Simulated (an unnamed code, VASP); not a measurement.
La2AgS4: VASP beside the unnamed code

```
La Ag S
1.0
     0.00000    4.67176    4.67176
     4.67176    0.00000    4.67176
     4.67176    4.67176    0.00000
La Ag S
2 1 4
Cartesian
  0.0000 0.0000 0.0000
  2.3359 2.3359 2.3359
  4.6718 4.6718 4.6718
  7.6969 7.6969 7.6969
  6.3183 6.3183 7.6969
  6.3183 7.6969 6.3183
  7.6969 6.3183 6.3183
```

Alike in both runs: task single point; functional PBE; k mesh 4 × 4 × 4; occupations gaussian, width 0.1 eV; no spin polarisation.

```csv
,VASP,unnamed code
version,VASP 6.6.1,unnamed code
potentials or method,"VASP PAW PBE potentials, release 64 (La, Ag, S)","scalar-relativistic, plane waves, PAW"
plane-wave cutoff (eV),520,420
valence electrons in the cell,57,65
```

```tsv
	VASP	unnamed code	unnamed code less VASP
gap on the k mesh at the Fermi level (eV)	none	none	-
pressure (GPa)	11.4	12.0	+0.67
rms of the force components (eV/Å)	6.211	6.436	+0.2247
```

Atom by atom the forces differ by 0.225 eV/Å (rms over components). A gap of «none» marks a metal or a gap that the smearing closes. VASP's potentials hold 57 valence electrons a cell and the unnamed code's 65, so a difference there can come from the potentials and not from the codes.

Neither program's run includes spin-orbit coupling.

How long it took:

|  | VASP | unnamed code |
| --- | --- | --- |
| wall time | not given | 12 s |
| run on | 1 core | 1 thread |
| processor | virtual AMD Turin | Arm Neoverse N1 |
| launch command | `mpirun -np 1 vasp_std > vasp.out` | `dft run input.yaml --threads 1 --pin off --max-ram 2560MiB --backend cpu --events-out ev --progress --plain --runs-dir out` |

Each run was timed once on a host shared with other jobs, which can slow it. A run may also have computed things that aren't shown. The unnamed code was a development build.
